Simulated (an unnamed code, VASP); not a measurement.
KMgH3: VASP beside the unnamed code

Contents of POSCAR:

```
KMgH3
1.0
    4.0250000000      0.0000000000      0.0000000000
    0.0000000000      4.0250000000      0.0000000000
    0.0000000000      0.0000000000      3.7030000000
K Mg H
1 1 3
Direct
    0.0000000000      0.0000000000      0.0000000000
    0.5000000000      0.5000000000      0.5000000000
    0.0000000000      0.5000000000      0.5000000000
    0.5000000000      0.0000000000      0.5000000000
    0.5000000000      0.5000000000      0.0000000000
```

File INCAR.step1:

```
PREC = Accurate
ENCUT = 520
ISMEAR = 0
SIGMA = 0.05
LREAL = False
LASPH = True
NELM = 60
NBANDS = 15
GGA = PE
ALGO = Normal
EDIFF = 1E-4
LWAVE = True
LCHARG = False
```

INCAR.step2

```
PREC = Accurate
ENCUT = 520
EDIFF = 1E-6
ISMEAR = 0
SIGMA = 0.05
LREAL = False
LASPH = True
NELM = 60
ALGO = Normal
ISIF = 2
LWAVE = False
LCHARG = False
METAGGA = R2SCAN
LMIXTAU = True
NBANDS = 15
ISTART = 1
```

KPOINTS

```
regular mesh
0
Gamma
  6 6 6
```

Input for the unnamed code:

```yaml
crystal:
  lattice:
    - [4.025, 0.0, 0.0]
    - [0.0, 4.025, 0.0]
    - [0.0, 0.0, 3.703]
  atoms:
    - { symbol: K, position: [0.0, 0.0, 0.0] }
    - { symbol: Mg, position: [0.5, 0.5, 0.5] }
    - { symbol: H, position: [0.0, 0.5, 0.5] }
    - { symbol: H, position: [0.5, 0.0, 0.5] }
    - { symbol: H, position: [0.5, 0.5, 0.0] }
basis:
  ecutwfc: 500
kpoints:
  mp_grid: { grid: [6, 6, 6] }
hamiltonian:
  xc: r2scan
scf:
  occupations: { method: gaussian, width: 0.05 }
output:
  forces: true
  stress: true
  eigenvalues: true
```

Change from the starting cell: strain +0.000 along x and y, -0.080 along z.

Alike in both runs: task single point; functional r2SCAN; k mesh 6 × 6 × 6; occupations gaussian, width 0.05 eV; no spin polarisation.

|  | VASP | unnamed code |
| --- | --- | --- |
| version | VASP 6.6.1 | unnamed code |
| potentials or method | VASP PAW PBE potentials, release 64 (K_sv, Mg, H) | scalar-relativistic, plane waves, PAW |
| plane-wave cutoff (eV) | 520 | 500 |
| valence electrons in the cell | 14 | 22 |

```csv
,VASP,unnamed code,unnamed code less VASP
gap on the k mesh at the Fermi level (eV),3.43,3.46,+0.030
least direct gap on the mesh (eV),5.53,5.55,+0.025
pressure (GPa),2.6,2.8,+0.16
"traceless stress, the component that is largest in VASP (GPa)",3.68,3.67,-0.019
```

VASP's potentials were made for PBE, not for r2SCAN. VASP's potentials hold 14 valence electrons a cell and the unnamed code's 22, so a difference there can come from the potentials and not from the codes.

Run times:

|  | VASP | unnamed code |
| --- | --- | --- |
| wall time | not given | 6 s |
| run on | 1 core | 1 thread |
| processor | Intel Xeon Platinum 8259CL (Skylake/Cascade Lake) | Arm Neoverse V1 |
| launch command | `mpirun -np 1 vasp_std > vasp.out` | `dft run input.yaml --threads 1 --pin off --max-ram 2560MiB --backend cpu --events-out ev --progress --plain --runs-dir out` |

Each time is that of a single run on a shared host, so it is rough. A run may also have computed things that aren't shown. The unnamed code was a development build.
